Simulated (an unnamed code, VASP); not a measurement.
## One calculation of C, two programs

```
CELL_PARAMETERS angstrom
4.11033 0.00000 0.00000
-2.05517 3.55965 0.00000
0.00000 0.00000 4.40648
ATOMIC_POSITIONS crystal
C 0.08184 0.72240 0.93715
C 0.27760 0.35944 0.60382
C 0.64056 0.91816 0.27048
C 0.91816 0.27760 0.43715
C 0.72240 0.64056 0.10382
C 0.35944 0.08184 0.77048
C 0.08184 0.35944 0.89618
C 0.64056 0.72240 0.56285
C 0.27760 0.91816 0.22952
C 0.91816 0.64056 0.39618
C 0.35944 0.27760 0.06285
C 0.72240 0.08184 0.72952
```

Alike in both runs: task relaxation of cell and atoms; functional PBE; k mesh 6 × 6 × 4; occupations gaussian, width 0.1 eV; no spin polarisation.

|  | VASP | unnamed code |
| --- | --- | --- |
| version | VASP 6.6.1 | unnamed code |
| potentials or method | VASP PAW PBE potentials, release 64 (C), cutoff 600 eV | scalar-relativistic, plane waves, PAW |
| valence electrons in the cell | 48 | 48 |

The unnamed code gave:

* gap on the k mesh at the Fermi level, each at its own relaxed structure (eV): 2.11
* relaxed volume (Å³/atom): 6.22
* relaxed cell length with the largest relative difference (Å): 4.987

Question: What did VASP give for the same quantities?

Answer: gap on the k mesh at the Fermi level, each at its own relaxed structure (eV): 2.11; relaxed volume (Å³/atom): 6.23; relaxed cell length with the largest relative difference (Å): 4.991.

Noted on VASP's run: the volume moved by over 15 %.

How long it took:

|  | VASP | unnamed code |
| --- | --- | --- |
| wall time | not given | 34 s |
| run on | 1 core | 1 thread |
| processor | Intel Xeon 8259CL | AMD EPYC 7R43 (Zen 3) |
| launch command | `mpirun -np 1 vasp_std > vasp.out` | `dft run input.yaml --threads 1 --pin off --max-ram 2560MiB --backend cpu --events-out ev --progress --plain --runs-dir out` |

Each time is that of a single run on a host shared with other jobs, which can slow it. The unnamed code's time covers its whole relaxation, of 9 steps. The unnamed code was a development build.
